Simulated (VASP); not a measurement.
Here is a VASP 6.6.1 calculation.

INCAR

```
SYSTEM = BaTe
ALGO = Normal
EDIFF = 1E-6
ENCUT = 520
GGA = PS
ISIF = 2
ISMEAR = 0
LASPH = .TRUE.
LCHARG = .FALSE.
LREAL = .FALSE.
LWAVE = .FALSE.
NBANDS = 15
NELM = 60
PREC = Accurate
SIGMA = 0.05
```

The input KPOINTS:

```
k-points
0
G
  8 8 8
  0 0 0
```

The input POSCAR:

```
BaTe
1.0
    0.0000000000      3.4328229225      3.4328229225
    3.4328229225      0.0000000000      3.4328229225
    3.4328229225      3.4328229225      0.0000000000
Ba Te
1 1
Direct
    0.5000000000      0.5000000000      0.5000000000
    0.0000000000      0.0000000000      0.0000000000
```

Potentials or basis: VASP PAW PBE potentials, release 64 (Ba_sv, Te).

Run with:

```console
$ cat potpaw_PBE.64/Ba_sv/POTCAR potpaw_PBE.64/Te/POTCAR > POTCAR
$ mpirun -np 1 vasp_std > vasp.out
```

**Question.** Estimate the band gap on the k mesh.

**Answer.** 1.29 eV (least direct gap 1.68 eV).

**Question.** What does it give for the pressure?

**Answer.** 1.6 GPa.

Caveat: the PAW data sets were made with another functional, which shifts forces and pressure a little; spin-orbit coupling is left out, which moves the levels of the heavy elements. A k mesh can miss the band edges.

Cost: the PBEsol single point behind this (2 atoms in its input) took 64 s of wall time on one MPI rank of virtual AMD Turin. The host was shared with other jobs, which can slow a run.
